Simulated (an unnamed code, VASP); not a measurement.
## One calculation of GaN, two programs

```
Ga N
1.0
     3.21838    0.00000    0.00000
    -1.60919    2.78720    0.00000
     0.00000    0.00000    5.24298
Ga N
2 2
Direct
  0.33333 0.66667 0.00010
  0.66667 0.33333 0.50010
  0.33333 0.66667 0.40150
  0.66667 0.33333 0.90150
```

Alike in both runs: task single point; functional PBE; k mesh 8 × 8 × 5; no spin polarisation.

|  | VASP | unnamed code |
| --- | --- | --- |
| version | VASP 6.6.1 | unnamed code |
| potentials or method | VASP PAW PBE potentials, release 64 (Ga_d, N) | scalar-relativistic, plane waves, PAW |
| plane-wave cutoff (eV) | 600 | 420 |
| occupations | gaussian, width 0.01 eV | fixed |
| valence electrons in the cell | 36 | 36 |

```tsv
	VASP	unnamed code	unnamed code less VASP
gap on the k mesh at the Fermi level (eV)	1.56	1.56	-0.003
least direct gap on the mesh (eV)	1.56	1.56	-0.003
```

Cost of the runs:

|  | VASP | unnamed code |
| --- | --- | --- |
| wall time | not given | 16 s |
| run on | 1 core | 1 thread |
| processor | Intel Xeon 8259CL | Intel Xeon at 2.3 GHz |
| launch command | `mpirun -np 1 vasp_std > vasp.out` | `dft run input.yaml --threads 1 --pin off --max-ram 4096MiB --backend cpu --events-out ev --progress --plain --runs-dir out` |

Each run was timed once on a host shared with other jobs, which can slow it. A time includes anything else that the run computed. The unnamed code was a development build. These times show the scale of the cost.
